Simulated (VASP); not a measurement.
# W3C4 in VASP: further runs

W3C4 is run at these levels: PBE; tasks: single point, relaxation of the atoms.

Program: VASP 6.6.1. These are calculated values, not measurements. Logs are shortened: lines on timing, memory, paths and dates and some standing lists are left out, and cuts for length are marked.

## 1. The cell of the first run

The cell holds a slab with vacuum, 7 atoms: a = 2.920 Å, b = 2.920 Å, c = 29.333 Å, α = 90.00°, β = 90.00°, γ = 120.00°.

## 2. Single point, PBE

File INCAR:

```
SYSTEM = W3C4
ALGO = Normal
DIPOL = 0.5 0.5 0.341
EDIFF = 1E-6
ENCUT = 520
GGA = PE
IDIPOL = 3
ISIF = 2
ISMEAR = 1
LASPH = .TRUE.
LCHARG = .TRUE.
LDIPOL = .TRUE.
LELF = .TRUE.
LREAL = .FALSE.
LVACPOTAV = .TRUE.
LVHAR = .TRUE.
LWAVE = .FALSE.
NBANDS = 38
NELM = 100
PREC = Accurate
SIGMA = 0.1
```

File KPOINTS:

```
k-points
0
G
  15 15 1
  0 0 0
```

File POSCAR:

```
W3C4
1.0
    1.4602435473      2.5292160153      0.0000000000
   -2.9204870946      0.0000000000      0.0000000000
    0.0000000000      0.0000000000     29.3328597884
C W
4 3
Direct
    0.6666666667      0.3333333333      0.2045487567
    0.6666666667      0.3333333333      0.2933454607
    0.6666666667      0.3333333333      0.3881294680
    0.6666666667      0.3333333333      0.4769338014
    0.0000000000      0.0000000000      0.2417564917
    0.0000000000      0.0000000000      0.3407379498
    0.0000000000      0.0000000000      0.4397214228
```

Potentials or basis: VASP PAW PBE potentials, release 64 (C, W_sv).

Launch:

```bash
$ cat potpaw_PBE.64/C/POTCAR potpaw_PBE.64/W_sv/POTCAR > POTCAR
$ mpirun -np 1 vasp_std > vasp.out
```

OUTCAR:

```text
SYSTEM = W3C4
   EDIFF = 1E-6
   ENCUT = 520
   GGA = PE
   ISIF = 2
   ISMEAR = 1
   LASPH = .TRUE.
   LREAL = .FALSE.
   NELM = 100
   PREC = Accurate

 ion  position               nearest neighbor table
   1  0.667  0.333  0.205-   5 2.01   5 2.01   5 2.01
   2  0.667  0.333  0.293-   6 2.19   6 2.19   6 2.19   5 2.27   5 2.27   5 2.27
   3  0.667  0.333  0.388-   6 2.19   6 2.19   6 2.19   7 2.27   7 2.27   7 2.27
   4  0.667  0.333  0.477-   7 2.01   7 2.01   7 2.01
   5  0.000  0.000  0.242-   1 2.01   1 2.01   1 2.01   2 2.27   2 2.27   2 2.27   6 2.90
   6  0.000  0.000  0.341-   3 2.19   3 2.19   3 2.19   2 2.19   2 2.19   2 2.19   5 2.90   7 2.90

   7  0.000  0.000  0.440-   4 2.01   4 2.01   4 2.01   3 2.27   3 2.27   3 2.27   6 2.90

  LATTYP: Found a hexagonal cell.
 ALAT       =     2.9204870946
 C/A-ratio  =    10.0438244850

  Lattice vectors:

 A1 = (   1.4602435473,   2.5292160153,   0.0000000000)
 A2 = (  -2.9204870946,   0.0000000000,   0.0000000000)
 A3 = (   0.0000000000,   0.0000000000,  29.3328597884)

Analysis of symmetry for initial positions (statically):
=====================================================================
 Subroutine PRICEL returns:
 Original cell was already a primitive cell.

 Routine SETGRP: Setting up the symmetry group for a
 hexagonal supercell.

 Subroutine GETGRP returns: Found 12 space group operations
 (whereof  6 operations were pure point group operations)
 out of a pool of 24 trial point group operations.

The static configuration has the point symmetry C_3v.
 The point group associated with its full space group is D_3h.

Analysis of symmetry for dynamics (positions and initial velocities):
=====================================================================
 Subroutine PRICEL returns:
 Original cell was already a primitive cell.

 Routine SETGRP: Setting up the symmetry group for a
 hexagonal supercell.

 Subroutine GETGRP returns: Found 12 space group operations
 (whereof  6 operations were pure point group operations)
 out of a pool of 24 trial point group operations.

The dynamic configuration has the point symmetry C_3v.
 The point group associated with its full space group is D_3h.

 Subroutine INISYM returns: Found 12 space group operations
 (whereof  6 operations are pure point group operations),
 and found     1 'primitive' translations

----------------------------------------------------------------------------------------

                                     Primitive cell

  volume of cell :     216.6684

  direct lattice vectors                    reciprocal lattice vectors
     1.460243547  2.529216015  0.000000000     0.000000000  0.395379435  0.000000000
    -2.920487095  0.000000000  0.000000000    -0.342408635  0.197689718  0.000000000
     0.000000000  0.000000000 29.332859788     0.000000000  0.000000000  0.034091459

  length of vectors
     2.920487095  2.920487095 29.332859788     0.395379435  0.395379435  0.034091459

  position of ions in fractional coordinates (direct lattice)
     0.666666667  0.333333333  0.204548757
     0.666666667  0.333333333  0.293345461
     0.666666667  0.333333333  0.388129468
     0.666666667  0.333333333  0.476933801
     0.000000000  0.000000000  0.241756492
     0.000000000  0.000000000  0.340737950
     0.000000000  0.000000000  0.439721423

  ion indices of the primitive-cell ions
   primitive index   ion index
                 1           1
                 2           2
                 3           3
                 4           4
                 5           5
                 6           6
                 7           7

----------------------------------------------------------------------------------------

 KPOINTS: k-points

Automatic generation of k-mesh.
 Grid dimensions read from file:
 generate k-points for:   15   15    1

 Generating k-lattice:

  Cartesian coordinates                     Fractional coordinates (reciprocal lattice)
     0.000000000  0.026358629  0.000000000     0.066666667  0.000000000  0.000000000
    -0.022827242  0.013179315  0.000000000    -0.000000000  0.066666667  0.000000000
     0.000000000  0.000000000  0.034091459     0.000000000  0.000000000  1.000000000

  Length of vectors
     0.026358629  0.026358629  0.034091459

  Shift w.r.t. Gamma in fractional coordinates (k-lattice)
     0.000000000  0.000000000  0.000000000

 Subroutine IBZKPT returns following result:
 ===========================================

 Found     27 irreducible k-points:

 Following reciprocal coordinates:
            Coordinates               Weight
  0.000000  0.000000  0.000000      1.000000
  0.066667  0.000000  0.000000      6.000000
  0.133333  0.000000  0.000000      6.000000
  0.200000  0.000000  0.000000      6.000000
  0.266667  0.000000  0.000000      6.000000
  0.333333  0.000000  0.000000      6.000000
[... 16 lines left out ...]
  0.333333  0.200000  0.000000     12.000000
  0.400000  0.200000  0.000000      6.000000
 [... further k-points ...]
   k-points           NKPTS =     27   k-points in BZ     NKDIM =     27   number of bands    NBANDS=     38
   number of dos      NEDOS =    301   number of ions     NIONS =      7
   total plane-waves  NPLWV = 129024
   dimension x,y,z NGX =    24 NGY =   24 NGZ =  224
   dimension x,y,z NGXF=    48 NGYF=   48 NGZF=  448
   ions per type =               4   3
   NGX,Y,Z   is equivalent  to a cutoff of  13.66, 13.66, 12.70 a.u.
   NGXF,Y,Z  is equivalent  to a cutoff of  27.32, 27.32, 25.39 a.u.
 SYSTEM =  W3C4
   PREC   = accura    normal or accurate (medium, high low for compatibility)
   ISTART =      0    job   : 0-new  1-cont  2-samecut
   ICHARG =      2    charge: 1-file 2-atom 10-const
   ISPIN  =      1    spin polarized calculation?
   LNONCOLLINEAR =      F non collinear calculations
   LSORBIT =      F    spin-orbit coupling
   LASPH  =      T    aspherical Exc in radial PAW
   ENCUT  =  520.0 eV  38.22 Ry    6.18 a.u.   5.43  5.43 54.54*2*pi/ulx,y,z
   NELM   =    100;   NELMIN=  2; NELMDL= -5     # of ELM steps
   EDIFF  = 0.1E-05   stopping-criterion for ELM
   LREAL  =      F    real-space projection
   EDIFFG = 0.1E-04   stopping-criterion for IOM
   NSW    =      0    number of steps for IOM
   IBRION =     -1    ionic relax: 0-MD 1-quasi-New 2-CG
   NFREE  =      0    steps in history (QN), initial steepest desc. (CG)
   ISIF   =      2    stress and relaxation
   ISYM   =      2    0-nonsym 1-usesym 2-fastsym
   POTIM  = 0.5000    time-step for ionic-motion
   TEBEG  =    0.0;   TEEND  =   0.0 temperature during run
   PSTRESS=    0.0 pullay stress
   NELECT =      58.0000    total number of electrons
   NUPDOWN=      -1.0000    fix difference up-down
   EMIN   =  10.00;   EMAX   =-10.00  energy-range for DOS
   EFERMI =   0.00;   METHOD = LEGACY
   ISMEAR =     1;   SIGMA  =   0.10  broadening in eV -4-tet -1-fermi 0-gaus
   EFERMI_NEDOS =   21; number of points for ismear=-14 and -15
   IALGO  =     38    algorithm
   IMIX   =      4    mixing-type and parameters
     AMIX     =   0.40;   BMIX     =  1.00
     AMIX_MAG =   1.60;   BMIX_MAG =  1.00
  volume/ion in A,a.u.               =      30.95       208.88
  Fermi-wavevector in a.u.,A,eV,Ry     =   1.055081  1.993813 15.145937  1.113195
  Thomas-Fermi vector in A             =   2.190265
   LORBIT       =      0    0 simple, 1 ext, 2 COOP (PROOUT), +10 PAW based schemes
   GGA     = PE    functional components
   LHFCALC =     F    Hartree Fock is set to
   AEXX    =    0.0000 exact exchange contribution
   IVDW    =     0    specifies the selected vdW correction
   LEPSILON=     F    determine dielectric tensor
   LRPA    =     F    only Hartree local field effects (RPA)
 non-spin polarized calculation
 Methfessel and Paxton  Order N= 1 SIGMA  =   0.10
  energy-cutoff  :      520.00
  volume of cell :      216.67
 maximum number of plane-waves:      5977
 NGX is ok and might be reduce to    24
   NGX = 11   NGY = 11   NGZ =109

 dipolmoment           0.000000      0.000000     -0.000060 electrons x Angstroem

 number of electron      58.0000004 magnetization

 dipolmoment           0.000000      0.000000      0.000094 electrons x Angstroem

 Free energy of the ion-electron system (eV)
  ---------------------------------------------------
  ext. energy  EPLUGINS =         0.00000000
  ---------------------------------------------------
  free energy    TOTEN  =       -71.23235086 eV

  energy without entropy =      -71.23252357  energy(sigma->0) =      -71.23240843

 E-fermi :  -0.9057     XC(G=0):  -4.9554

 val. band max:       -1.0031453777   @ k =   0.4667   0.0667   0.0000
 cond. band min:      -0.9035802614   @ k =   0.2667   0.2667   0.0000
 fundamental gap:      0.0995651164
 Fermi energy:        -0.9057102954

 k-point     1 :       0.0000    0.0000    0.0000
  band No.  band energies     occupation
      1     -74.7473      2.00000
      2     -74.7335      2.00000
      3     -74.7206      2.00000
      4     -39.2763      2.00000
      5     -39.0362      2.00000
      6     -38.8477      2.00000
[... 30 lines left out ...]
     37       4.0021      0.00000
     38       4.8362      0.00000

 k-point     2 :       0.0667    0.0000    0.0000
  band No.  band energies     occupation
      1     -74.7448      2.00000
      2     -74.7311      2.00000
      3     -74.7182      2.00000
      4     -39.2696      2.00000
      5     -39.0304      2.00000
      6     -38.8432      2.00000
[... 30 lines left out ...]
     37       4.2248      0.00000
     38       4.6846      0.00000
[... 859 lines left out ...]
     37       4.4502      0.00000
     38       4.8934      0.00000

 k-point    24 :       0.4000    0.2000    0.0000
  band No.  band energies     occupation
      1     -74.6870      2.00000
      2     -74.6727      2.00000
      3     -74.6598      2.00000
      4     -39.4521      2.00000
      5     -39.4367      2.00000
      6     -39.2870      2.00000
[... 30 lines left out ...]
     37       4.8992      0.00000
     38       4.9071      0.00000

 [... further k-points ...]

------------------------ aborting loop because EDIFF is reached ----------------------------------------

  FORCE on cell =-STRESS in cart. coord.  units (eV):
  Direction    XX          YY          ZZ          XY          YZ          ZX
  --------------------------------------------------------------------------------------
  -------------------------------------------------------------------------------------
  Total        8.3973451      8.3973451      0.5182220      0.0000000      0.0000000      0.0000000
  in kB       62.0950471     62.0950471      3.8320472      0.0000000      0.0000000      0.0000000
  external PRESSURE =      42.6740472 kB  Pullay stress =       0.0000000 kB

 VOLUME and BASIS-vectors are now :
 -----------------------------------------------------------------------------
  energy-cutoff  :      520.00
  volume of cell :      216.67
      direct lattice vectors                 reciprocal lattice vectors
     1.460243547  2.529216015  0.000000000     0.000000000  0.395379435  0.000000000
    -2.920487095  0.000000000  0.000000000    -0.342408635  0.197689718  0.000000000
     0.000000000  0.000000000 29.332859788     0.000000000  0.000000000  0.034091459

 POSITION                                       TOTAL-FORCE (eV/Angst)
 -----------------------------------------------------------------------------------
      0.00000      1.68614      6.00000        -0.000000     -0.000000     -0.092973
      0.00000      1.68614      8.60466        -0.000000      0.000000     -0.012264
      0.00000      1.68614     11.38495         0.000000      0.000000      0.012264
      0.00000      1.68614     13.98983        -0.000000     -0.000000      0.092973
      0.00000      0.00000      7.09141         0.000000      0.000000      0.036477
      0.00000      0.00000      9.99482         0.000000      0.000000     -0.000000
      0.00000      0.00000     12.89829         0.000000      0.000000     -0.036477
 -----------------------------------------------------------------------------------
    total drift:                               -0.000000     -0.000000      0.037617

  FREE ENERGIE OF THE ION-ELECTRON SYSTEM (eV)
  ---------------------------------------------------
  free  energy   TOTEN  =       -71.2323508615 eV

  energy  without entropy=      -71.2325235658  energy(sigma->0) =      -71.23240843

 vacuum level on the upper side and lower side of the slab         5.341         5.339
```

It took 4.5 min on 1 thread of AMD EPYC 9R45 (Zen 5), shared host; peak memory 0.42 GiB.

Results:

```yaml
Free_energy: -71.2324 eV
Largest_force: 0.093 eV/Å
Band_gap_on_the_k_mesh: zero (bands 29 and 30 overlap by 0.70 eV)
```

Forces in eV/Å, atoms in the order of the input:
```
C    0.000  0.000 -0.093
C    0.000  0.000 -0.012
C    0.000  0.000  0.012
C    0.000  0.000  0.093
W    0.000  0.000  0.036
W    0.000  0.000  0.000
W    0.000  0.000 -0.036
```

Caveat: spin-orbit coupling is left out, which moves the levels of the heavy elements.

## 3. Relaxation of the atoms, PBE

File INCAR:

```
ALGO = Normal
DIPOL = 0.5 0.5 0.341
EDIFF = 1E-6
EDIFFG = -0.02
ENCUT = 520
GGA = PE
IBRION = 2
IDIPOL = 3
ISIF = 2
ISMEAR = 1
LASPH = T
LCHARG = F
LDIPOL = T
LREAL = F
LWAVE = F
NELM = 100
NSW = 80
PREC = Accurate
SIGMA = 0.1
```

File KPOINTS:

```
k-points
0
Gamma
  15 15 1
```

File POSCAR:

```
W3C4
1.0
    1.4602435473      2.5292160153      0.0000000000
   -2.9204870946      0.0000000000      0.0000000000
    0.0000000000      0.0000000000     29.3328597884
C W
4 3
Selective dynamics
Direct
    0.6666666667      0.3333333333      0.2045487567  F F F
    0.6666666667      0.3333333333      0.2935517191  T T T
    0.6666666667      0.3333333333      0.3884533677  T T T
    0.6666666667      0.3333333333      0.4803453939  T T T
    0.0000000000      0.0000000000      0.2418923462  T T T
    0.0000000000      0.0000000000      0.3410300747  T T T
    0.0000000000      0.0000000000      0.4393195672  T T T
```

Potentials or basis: VASP PAW PBE potentials, release 64 (C, W_sv).

Launch:

```bash
$ cat potpaw_PBE.64/C/POTCAR potpaw_PBE.64/W_sv/POTCAR > POTCAR
$ mpirun -np 1 vasp_std > vasp.out
```

It took 29 min on 1 thread of AMD EPYC 9R45 (Zen 5), shared host; peak memory 0.44 GiB.

The run converged. Its results:

* Free energy: -71.2330 eV
* Energy gained by relaxing: 17.0 meV/atom
* Ionic steps: 18
* Band gap on the k mesh: zero (bands 29 and 30 overlap by 0.72 eV)

The path:
| step | energy change (eV) | largest force on free atoms (eV/Å) | pressure (GPa) |
| --- | --- | --- | --- |
| 1 | 0.0000 | 2.3607 | 2.79 |
| 2 | 0.0615 | 3.4898 | 4.79 |
| 3 | -0.1104 | 0.3199 | 3.51 |
| 4 | -0.1167 | 0.1325 | 3.69 |
| 5 | -0.1167 | 0.1480 | 3.70 |
| 6 | -0.1184 | 0.0987 | 3.77 |
| 7 | -0.1184 | 0.0841 | 3.76 |
| 8 | -0.1188 | 0.0421 | 3.82 |
| 9 | -0.1188 | 0.0486 | 3.83 |
| 10 | -0.1189 | 0.0388 | 3.84 |
| 11 | -0.1189 | 0.0292 | 3.84 |
| 12 | -0.1190 | 0.0253 | 3.86 |
| 13 | -0.1190 | 0.0697 | 3.89 |
| 14 | -0.1190 | 0.0655 | 3.90 |
| 15 | -0.1191 | 0.0533 | 3.93 |
| 16 | -0.1192 | 0.0275 | 3.97 |
| 17 | -0.1192 | 0.0243 | 4.07 |
| 18 | -0.1193 | 0.0085 | 4.02 |

Final structure:
```cif
data_structure
_symmetry_space_group_name_H-M 'P 1'
_symmetry_Int_Tables_number 1
_cell_length_a 2.9205
_cell_length_b 2.9205
_cell_length_c 29.3329
_cell_angle_alpha 90.000
_cell_angle_beta 90.000
_cell_angle_gamma 120.000
_cell_volume 216.67
loop_
_atom_site_label
_atom_site_type_symbol
_atom_site_fract_x
_atom_site_fract_y
_atom_site_fract_z
_atom_site_occupancy
C1 C 0.66667 0.33333 0.20455 1
C2 C 0.66667 0.33333 0.29357 1
C3 C 0.66667 0.33333 0.38850 1
C4 C 0.66667 0.33333 0.47750 1
W1 W 0.00000 0.00000 0.24191 1
W2 W 0.00000 0.00000 0.34104 1
W3 W 0.00000 0.00000 0.44016 1
```

Levels at points of the mesh, in eV from the Fermi level:
```csv
k point,band 27,band 28,band 29,band 30,band 31,band 32
"(0.00, 0.00, 0.00)",-1.51,0.01,0.61,0.61,1.28,2.05
```

Caveat: spin-orbit coupling is left out, which moves the levels of the heavy elements.

The gap in the log of VASP goes by the Fermi energy; the results here count the filled bands.